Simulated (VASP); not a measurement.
# NbIn4P3 (P6/mmm) in VASP: a series of runs

The runs below take NbIn4P3 through single point, with PBE.

Program: VASP 6.6.1. These are calculated values, not measurements. Logs are shortened: lines on timing, memory, paths and dates and some standing lists are left out, and cuts for length are marked.

### 1 The cell of the first run

Symmetry: P6/mmm, No. 191, hexagonal system. The conventional cell has a = 5.377 Å, b = 5.377 Å, c = 7.509 Å, α = 90.00°, β = 90.00°, γ = 120.00°. Nb (site symmetry 6/mmm) has 2 In at 2.06 Å within 2.7 Å. Within 4.1 Å of In (site symmetry -6m2) lie 5 P at 3.10 to 3.75 Å and 9 In at 3.10 to 3.54 Å. Within 2.3 Å of In (site symmetry 6mm) lie 1 P at 1.69 Å and 1 Nb at 2.06 Å. P (site symmetry -6m2) has 3 Nb at 3.10 Å and 3 P at 3.10 Å and 8 In at 3.73 to 3.75 Å within 4.1 Å. P (site symmetry 6/mmm) has 2 In at 1.69 Å within 2.3 Å.

The cell was generated, and may not be a known phase.

### 2 Single point, PBE

INCAR

```
SYSTEM = NbIn4P3
  ALGO = Normal
  EDIFF = 1E-6
  ENCUT = 520
  GGA = PE
  ISIF = 2
  ISMEAR = 0
  LASPH = .TRUE.
  LCHARG = .FALSE.
  LREAL = .FALSE.
  LWAVE = .FALSE.
  NBANDS = 50
  NELM = 60
  PREC = Accurate
  SIGMA = 0.1
```

KPOINTS

```
k-points
0
G
  6 6 2
  0 0 0
```

POSCAR

```
NbIn4P3
1.0
    5.3769066700      0.0000000000      0.0000000000
   -2.6884533300      4.6565377700      0.0000000000
    0.0000000000      0.0000000000      7.5088059700
Nb In P
1 4 3
Direct
    0.0000000000      0.0000000000      0.0000000000
    0.3333333300      0.6666666700      0.5000000000
    0.6666666700      0.3333333300      0.5000000000
    0.0000000000      0.0000000000      0.7255524100
    0.0000000000      0.0000000000      0.2744475900
    0.3333333300      0.6666666700      0.0000000000
    0.6666666700      0.3333333300      0.0000000000
    0.0000000000      0.0000000000      0.5000000000
```

Potentials or basis: VASP PAW PBE potentials, release 64 (Nb_sv, In_d, P).

Launch:

```
> cat potpaw_PBE.64/Nb_sv/POTCAR potpaw_PBE.64/In_d/POTCAR potpaw_PBE.64/P/POTCAR > POTCAR
> mpirun -np 1 vasp_std > vasp.out
```

OUTCAR:

```text
SYSTEM = NbIn4P3
   EDIFF = 1E-6
   ENCUT = 520
   GGA = PE
   ISIF = 2
   ISMEAR = 0
   LASPH = .TRUE.
   LREAL = .FALSE.
   NELM = 60
   PREC = Accurate

 ion  position               nearest neighbor table
   1  0.000  0.000  0.000-   4 2.06   5 2.06
   2  0.333  0.667  0.500-   8 3.10   3 3.10   3 3.10   8 3.10   8 3.10   3 3.10   5 3.54   4 3.54
                             4 3.54   5 3.54   4 3.54   5 3.54
   3  0.667  0.333  0.500-   8 3.10   2 3.10   2 3.10   8 3.10   8 3.10   2 3.10   5 3.54   4 3.54
                             5 3.54   4 3.54   5 3.54   4 3.54
   4  0.000  0.000  0.726-   8 1.69   1 2.06   5 3.39   2 3.54   3 3.54   2 3.54   3 3.54   3 3.54
                             2 3.54
   5  0.000  0.000  0.274-   8 1.69   1 2.06   4 3.39   2 3.54   3 3.54   2 3.54   3 3.54   3 3.54
                             2 3.54
   6  0.333  0.667  0.000-
   7  0.667  0.333  0.000-
   8  0.000  0.000  0.500-   4 1.69   5 1.69   2 3.10   3 3.10   2 3.10   3 3.10   3 3.10   2 3.10

 -----------------------------------------------------------------------------
|                                                                             |
|           W    W    AA    RRRRR   N    N  II  N    N   GGGG   !!!           |
|           W    W   A  A   R    R  NN   N  II  NN   N  G    G  !!!           |
|           W    W  A    A  R    R  N N  N  II  N N  N  G       !!!           |
|           W WW W  AAAAAA  RRRRR   N  N N  II  N  N N  G  GGG   !            |
|           WW  WW  A    A  R   R   N   NN  II  N   NN  G    G                |
|           W    W  A    A  R    R  N    N  II  N    N   GGGG   !!!           |
|                                                                             |
|     The distance between some ions is very small. Please check the          |
|     nearest-neighbor list in the OUTCAR file.                               |
|     I HOPE YOU KNOW WHAT YOU ARE DOING!                                     |
|                                                                             |
 -----------------------------------------------------------------------------

  LATTYP: Found a hexagonal cell.
 ALAT       =     5.3769066700
 C/A-ratio  =     1.3964917807

  Lattice vectors:

 A1 = (   5.3769066700,   0.0000000000,   0.0000000000)
 A2 = (  -2.6884533300,   4.6565377700,   0.0000000000)
 A3 = (   0.0000000000,   0.0000000000,   7.5088059700)

Analysis of symmetry for initial positions (statically):
=====================================================================
 Subroutine PRICEL returns:
 Original cell was already a primitive cell.

 Routine SETGRP: Setting up the symmetry group for a
 hexagonal supercell.

 Subroutine GETGRP returns: Found 24 space group operations
 (whereof 24 operations were pure point group operations)
 out of a pool of 24 trial point group operations.

The static configuration has the point symmetry D_6h.

Analysis of symmetry for dynamics (positions and initial velocities):
=====================================================================
 Subroutine PRICEL returns:
 Original cell was already a primitive cell.

 Routine SETGRP: Setting up the symmetry group for a
 hexagonal supercell.

 Subroutine GETGRP returns: Found 24 space group operations
 (whereof 24 operations were pure point group operations)
 out of a pool of 24 trial point group operations.

The dynamic configuration has the point symmetry D_6h.

 Subroutine INISYM returns: Found 24 space group operations
 (whereof 24 operations are pure point group operations),
 and found     1 'primitive' translations

----------------------------------------------------------------------------------------

                                     Primitive cell

  volume of cell :     188.0037

  direct lattice vectors                    reciprocal lattice vectors
     5.376906670  0.000000000  0.000000000     0.185980539  0.107375914  0.000000000
    -2.688453330  4.656537770  0.000000000     0.000000000  0.214751828  0.000000000
     0.000000000  0.000000000  7.508805970     0.000000000  0.000000000  0.133176966

  length of vectors
     5.376906670  5.376906668  7.508805970     0.214751828  0.214751828  0.133176966

  position of ions in fractional coordinates (direct lattice)
     0.000000000  0.000000000  0.000000000
[... 31 lines left out ...]
     0.000000000  0.035791971  0.000000000     0.000000000  0.166666667  0.000000000
     0.000000000  0.000000000  0.066588483     0.000000000  0.000000000  0.500000000

  Length of vectors
     0.035791971  0.035791971  0.066588483

  Shift w.r.t. Gamma in fractional coordinates (k-lattice)
     0.000000000  0.000000000  0.000000000

 Subroutine IBZKPT returns following result:
 ===========================================

 Found     14 irreducible k-points:

 Following reciprocal coordinates:
            Coordinates               Weight
  0.000000  0.000000  0.000000      1.000000
  0.166667  0.000000  0.000000      6.000000
  0.333333  0.000000  0.000000      6.000000
  0.500000 -0.000000  0.000000      3.000000
  0.166667  0.166667  0.000000      6.000000
  0.333333  0.166667  0.000000     12.000000
  0.333333  0.333333  0.000000      2.000000
  0.000000  0.000000  0.500000      1.000000
  0.166667  0.000000  0.500000      6.000000
  0.333333  0.000000  0.500000      6.000000
  0.500000 -0.000000  0.500000      3.000000
  0.166667  0.166667  0.500000      6.000000
  0.333333  0.166667  0.500000     12.000000
  0.333333  0.333333  0.500000      2.000000
   k-points           NKPTS =     14   k-points in BZ     NKDIM =     14   number of bands    NBANDS=     50
   number of dos      NEDOS =    301   number of ions     NIONS =      8
   total plane-waves  NPLWV =  89600
   dimension x,y,z NGX =    40 NGY =   40 NGZ =   56
   dimension x,y,z NGXF=    80 NGYF=   80 NGZF=  112
   ions per type =               1   4   3
   NGX,Y,Z   is equivalent  to a cutoff of  12.37, 12.37, 12.40 a.u.
   NGXF,Y,Z  is equivalent  to a cutoff of  24.73, 24.73, 24.80 a.u.
 SYSTEM =  NbIn4P3
   PREC   = accura    normal or accurate (medium, high low for compatibility)
   ISTART =      0    job   : 0-new  1-cont  2-samecut
   ICHARG =      2    charge: 1-file 2-atom 10-const
   ISPIN  =      1    spin polarized calculation?
   LNONCOLLINEAR =      F non collinear calculations
   LSORBIT =      F    spin-orbit coupling
   LASPH  =      T    aspherical Exc in radial PAW
   ENCUT  =  520.0 eV  38.22 Ry    6.18 a.u.  10.00 10.00 13.96*2*pi/ulx,y,z
   NELM   =     60;   NELMIN=  2; NELMDL= -5     # of ELM steps
   EDIFF  = 0.1E-05   stopping-criterion for ELM
   LREAL  =      F    real-space projection
   EDIFFG = 0.1E-04   stopping-criterion for IOM
   NSW    =      0    number of steps for IOM
   IBRION =     -1    ionic relax: 0-MD 1-quasi-New 2-CG
   NFREE  =      0    steps in history (QN), initial steepest desc. (CG)
   ISIF   =      2    stress and relaxation
   ISYM   =      2    0-nonsym 1-usesym 2-fastsym
   POTIM  = 0.5000    time-step for ionic-motion
   TEBEG  =    0.0;   TEEND  =   0.0 temperature during run
   PSTRESS=    0.0 pullay stress
   NELECT =      80.0000    total number of electrons
   NUPDOWN=      -1.0000    fix difference up-down
   EMIN   =  10.00;   EMAX   =-10.00  energy-range for DOS
   EFERMI =   0.00;   METHOD = LEGACY
   ISMEAR =     0;   SIGMA  =   0.10  broadening in eV -4-tet -1-fermi 0-gaus
   EFERMI_NEDOS =   21; number of points for ismear=-14 and -15
   IALGO  =     38    algorithm
   IMIX   =      4    mixing-type and parameters
     AMIX     =   0.40;   BMIX     =  1.00
     AMIX_MAG =   1.60;   BMIX_MAG =  1.00
  volume/ion in A,a.u.               =      23.50       158.59
  Fermi-wavevector in a.u.,A,eV,Ry     =   1.231353  2.326920 20.629572  1.516231
  Thomas-Fermi vector in A             =   2.366166
   LORBIT       =      0    0 simple, 1 ext, 2 COOP (PROOUT), +10 PAW based schemes
   GGA     = PE    functional components
   LHFCALC =     F    Hartree Fock is set to
   AEXX    =    0.0000 exact exchange contribution
   IVDW    =     0    specifies the selected vdW correction
   LEPSILON=     F    determine dielectric tensor
   LRPA    =     F    only Hartree local field effects (RPA)
 non-spin polarized calculation
 Gauss-broadening in eV      SIGMA  =   0.10
  energy-cutoff  :      520.00
  volume of cell :      188.00
 maximum number of plane-waves:      5082
 NGX is ok and might be reduce to    40

 number of electron      80.0000004 magnetization

 Free energy of the ion-electron system (eV)
  ---------------------------------------------------
  ext. energy  EPLUGINS =         0.00000000
  ---------------------------------------------------
  free energy    TOTEN  =        -7.34466863 eV

  energy without entropy =       -7.32460615  energy(sigma->0) =       -7.33463739

 E-fermi :   6.6029     XC(G=0):  -9.9944

 val. band max:        6.5754704082   @ k =   0.1667   0.1667   0.0000
 cond. band min:       6.6312734902   @ k =   0.3333   0.3333   0.5000
 fundamental gap:      0.0558030820
 Fermi energy:         6.6029031100

 k-point     1 :       0.0000    0.0000    0.0000
  band No.  band energies     occupation
      1     -48.0662      2.00000
      2     -25.3512      2.00000
      3     -24.0373      2.00000
      4     -24.0373      2.00000
      5     -12.7791      2.00000
      6     -11.0144      2.00000
[... 731 lines left out ...]
     49      10.8674      0.00000
     50      10.8706      0.00000

------------------------ aborting loop because EDIFF is reached ----------------------------------------

  FORCE on cell =-STRESS in cart. coord.  units (eV):
  Direction    XX          YY          ZZ          XY          YZ          ZX
  --------------------------------------------------------------------------------------
  -------------------------------------------------------------------------------------
  Total       -8.7073056     -8.7073056    184.0905385     -0.0000000      0.0000000     -0.0000000
  in kB      -74.2040924    -74.2040924   1568.8287524     -0.0000001      0.0000000     -0.0000000
  external PRESSURE =     473.4735225 kB  Pullay stress =       0.0000000 kB

 VOLUME and BASIS-vectors are now :
 -----------------------------------------------------------------------------
  energy-cutoff  :      520.00
  volume of cell :      188.00
      direct lattice vectors                 reciprocal lattice vectors
     5.376906670  0.000000000  0.000000000     0.185980539  0.107375914  0.000000000
    -2.688453330  4.656537770  0.000000000     0.000000000  0.214751828  0.000000000
     0.000000000  0.000000000  7.508805970     0.000000000  0.000000000  0.133176966

 POSITION                                       TOTAL-FORCE (eV/Angst)
 -----------------------------------------------------------------------------------
      0.00000      0.00000      0.00000        -0.000000     -0.000000      0.000000
     -0.00000      3.10436      3.75440        -0.000000     -0.000000      0.000000
      2.68845      1.55218      3.75440         0.000000      0.000000      0.000000
      0.00000      0.00000      5.44803        -0.000000     -0.000000     18.312011
      0.00000      0.00000      2.06077        -0.000000     -0.000000    -18.312011
     -0.00000      3.10436      0.00000         0.000000     -0.000000      0.000000
      2.68845      1.55218      0.00000        -0.000000      0.000000      0.000000
      0.00000      0.00000      3.75440        -0.000000     -0.000000      0.000000
 -----------------------------------------------------------------------------------
    total drift:                                0.000000     -0.000000      0.000000

  FREE ENERGIE OF THE ION-ELECTRON SYSTEM (eV)
  ---------------------------------------------------
  free  energy   TOTEN  =        -7.3446686298 eV

  energy  without entropy=       -7.3246061504  energy(sigma->0) =       -7.33463739
```

Wall time 2.1 min (1 thread of Intel Xeon 6975P-C (Granite Rapids), shared host); peak memory 0.34 GiB.

Results:

* Free energy: -7.3447 eV
* Pressure: 47.3 GPa
* Largest force: 18.312 eV/Å
* Band gap on the k mesh: zero (bands 40 and 41 overlap by 0.82 eV)

Forces in eV/Å, atoms in the order of the input:
```
Nb    0.000   0.000   0.000
In    0.000   0.000   0.000
In    0.000   0.000   0.000
In    0.000   0.000  18.312
In    0.000   0.000 -18.312
P     0.000   0.000   0.000
P     0.000   0.000   0.000
P     0.000   0.000   0.000
```

Stress tensor (GPa, compression positive):
```
 -7.42   0.00   0.00
  0.00  -7.42   0.00
  0.00   0.00 156.88
```

Caveat: the k points lie up to 0.42 Å⁻¹ apart, too coarse for converged energies and pressures of a metal; atoms lie so close that the PAW spheres overlap strongly, which falsifies energies and pressures; spin-orbit coupling is left out, which moves the levels of the heavy elements; forces of over 1 eV/Å act on the atoms, so gaps and moduli don't describe the material at rest.

### 3 Single point, PBE

This run uses another cell than the first one, of 27.04 Å³/atom.

INCAR

```
ALGO = Normal
EDIFF = 1E-6
ENCUT = 520
GGA = PE
ISIF = 2
ISMEAR = 0
LASPH = True
LCHARG = False
LREAL = False
LWAVE = False
NBANDS = 50
NELM = 80
PREC = Accurate
SIGMA = 0.2
```

KPOINTS

```
k-points
0
Gamma
  6 6 2
```

POSCAR

```
NbIn4P3
1.0
    4.8008866621      0.0000000000      0.0000000000
   -2.4004433310      4.1576898101      0.0000000000
    0.0000000000      0.0000000000     10.8378690201
Nb In P
1 4 3
Direct
    1.0000000000      0.0000000000      0.0000000000
    0.3333333333      0.6666666667      0.5000000000
    0.6666666667      0.3333333333      0.5000000000
    0.0000000000      0.0000000000      0.7410629419
    1.0000000000      1.0000000000      0.2589370581
    0.3333333333      0.6666666667      1.0000000000
    0.6666666667      0.3333333333      0.0000000000
    0.0000000000      1.0000000000      0.5000000000
```

Potentials or basis: VASP PAW PBE potentials, release 64 (Nb_sv, In_d, P).

Launch:

```
> cat potpaw_PBE.64/Nb_sv/POTCAR potpaw_PBE.64/In_d/POTCAR potpaw_PBE.64/P/POTCAR > POTCAR
> mpirun -np 1 vasp_std > vasp.out
```

Wall time 2.2 min (1 thread of Intel Xeon 6975P-C (Granite Rapids), shared host); peak memory 0.39 GiB.

The run converged. Its results:

```
Free energy            : -32.9098 eV
Pressure               : -0.1 GPa
Largest force          : 0.355 eV/Å
Band gap on the k mesh : zero (bands 40 and 41 overlap by 0.35 eV)
```

Forces on the atoms (eV/Å):
```
Nb   0.000  0.000  0.000
In   0.000  0.000  0.000
In   0.000  0.000  0.000
In   0.000  0.000  0.355
In   0.000  0.000 -0.355
P    0.000  0.000  0.000
P    0.000  0.000  0.000
P    0.000  0.000  0.000
```

Stress tensor (GPa, compression positive):
```
-1.11  0.00  0.00
 0.00 -1.11  0.00
 0.00  0.00  1.80
```

Levels at points of the mesh, in eV from the Fermi level:
| k point | band 37 | band 38 | band 39 | band 40 | band 41 | band 42 | band 43 | band 44 |
| --- | --- | --- | --- | --- | --- | --- | --- | --- |
| (0.00, 0.00, 0.00) | -0.98 | -0.31 | -0.11 | 0.03 | 0.03 | 0.12 | 0.22 | 0.22 |
| (0.50, 0.00, 0.00) | -1.33 | -0.93 | -0.33 | -0.06 | 0.22 | 0.44 | 1.77 | 1.85 |
| (0.00, 0.00, 0.50) | -0.98 | -0.98 | 0.10 | 0.10 | 0.12 | 0.18 | 0.18 | 0.90 |
| (0.50, 0.00, 0.50) | -1.90 | -0.93 | -0.47 | -0.23 | 1.23 | 1.64 | 1.69 | 1.80 |

Caveat: spin-orbit coupling is left out, which moves the levels of the heavy elements.

### 4 Single point, PBE

This run uses another cell than the first one, of 27.56 Å³/atom.

INCAR

```
SYSTEM = NbIn4P3
  ALGO = Normal
  EDIFF = 1E-7
  ENCUT = 520
  GGA = PE
  ISIF = 2
  ISMEAR = 0
  LASPH = .True.
  LCHARG = .False.
  LREAL = .False.
  LWAVE = .False.
  NBANDS = 50
  NELM = 60
  PREC = Accurate
  SIGMA = 0.1
```

KPOINTS

```
k-points
0
Gamma
  6 6 2
  0 0 0
```

POSCAR

```
NbIn4P3
1.0
    4.7572460861     -0.0000000026      0.0000000000
   -2.3786230408      4.1198959639      0.0000000000
    0.0000000000      0.0000000000     11.2501656162
Nb In P
1 4 3
Direct
    0.0000000000      0.0000000000      0.0000000000
    0.3333333333      0.6666666667      0.5000000000
    0.6666666667      0.3333333333      0.5000000000
    0.0000000000      0.0000000000      0.7477482543
    0.0000000000      0.0000000000      0.2522517457
    0.3333333333      0.6666666667      0.0000000000
    0.6666666667      0.3333333333      0.0000000000
    0.0000000000      0.0000000000      0.5000000000
```

Launch:

```
> cat potpaw_PBE.64/Nb_sv/POTCAR potpaw_PBE.64/In_d/POTCAR potpaw_PBE.64/P/POTCAR > POTCAR
> mpirun -np 1 vasp_std > vasp.out
```

It took 2.7 min on 1 thread of Intel Xeon 6975P-C (Granite Rapids), shared host; peak memory 0.4 GiB.

The run converged. Its results:

```
Free energy            : -32.9346 eV
Pressure               : -0.1 GPa
Largest force          : 0.018 eV/Å
Band gap on the k mesh : zero (bands 40 and 41 overlap by 0.48 eV)
```

Forces on the atoms (eV/Å):
```
Nb   0.000  0.000  0.000
In   0.000  0.000  0.000
In   0.000  0.000  0.000
In   0.000  0.000  0.018
In   0.000  0.000 -0.018
P    0.000  0.000  0.000
P    0.000  0.000  0.000
P    0.000  0.000  0.000
```

Stress tensor (GPa, compression positive):
```
-0.15  0.00  0.00
 0.00 -0.15  0.00
 0.00  0.00  0.10
```

Levels at points of the mesh, in eV from the Fermi level:
```
           k point  band 36  band 37  band 38  band 39  band 40  band 41  band 42  band 43  band 44  band 45
(0.00, 0.00, 0.00)    -0.99    -0.99    -0.63    -0.31     0.13     0.13     0.26     0.28     0.28     1.17
(0.50, 0.00, 0.00)    -2.20    -1.36    -0.95    -0.25    -0.12     0.04     0.26     1.89     1.92     2.01
(0.00, 0.00, 0.50)    -1.98    -0.99    -0.99     0.17     0.17     0.25     0.25     0.26     1.09     1.22
(0.50, 0.00, 0.50)    -2.36    -1.82    -0.95    -0.53    -0.19     1.09     1.71     1.83     1.91     2.02
```

Caveat: spin-orbit coupling is left out, which moves the levels of the heavy elements.

### 5 The runs side by side

| cell | smearing | gap on the mesh (eV) | pressure (GPa) | largest force (eV/Å) |
| --- | --- | --- | --- | --- |
| a = 5.377, b = 5.377, c = 7.509 Å, angles 90.0, 90.0, 120.0°, 8 atoms, atomic positions A | gaussian 0.1 eV | none | 47.3 | 18.31 |
| a = 4.801, b = 4.801, c = 10.838 Å, angles 90.0, 90.0, 120.0°, 8 atoms, atomic positions B | gaussian 0.2 eV | none | -0.1 | 0.36 |
| a = 4.757, b = 4.757, c = 11.250 Å, angles 90.0, 90.0, 120.0°, 8 atoms, atomic positions C | gaussian 0.1 eV | none | -0.1 | 0.02 |

Alike in all rows: task single point; level PBE; potentials or basis VASP PAW PBE potentials, release 64 (Nb_sv, In_d, P); no spin polarisation; k mesh 6 × 6 × 2; cutoff (eV) 520.

Caveats: some runs use coarse meshes; spin-orbit coupling is left out, which moves the levels of the heavy elements; atoms lie so close that the PAW spheres overlap strongly, which falsifies energies and pressures (at least some runs); forces of over 1 eV/Å act on the atoms, so gaps and moduli don't describe the material at rest (at least some runs).

Absolute energies hang on the potentials; compare differences alone.

The gap in the log of VASP goes by the Fermi energy; the results here count the filled bands.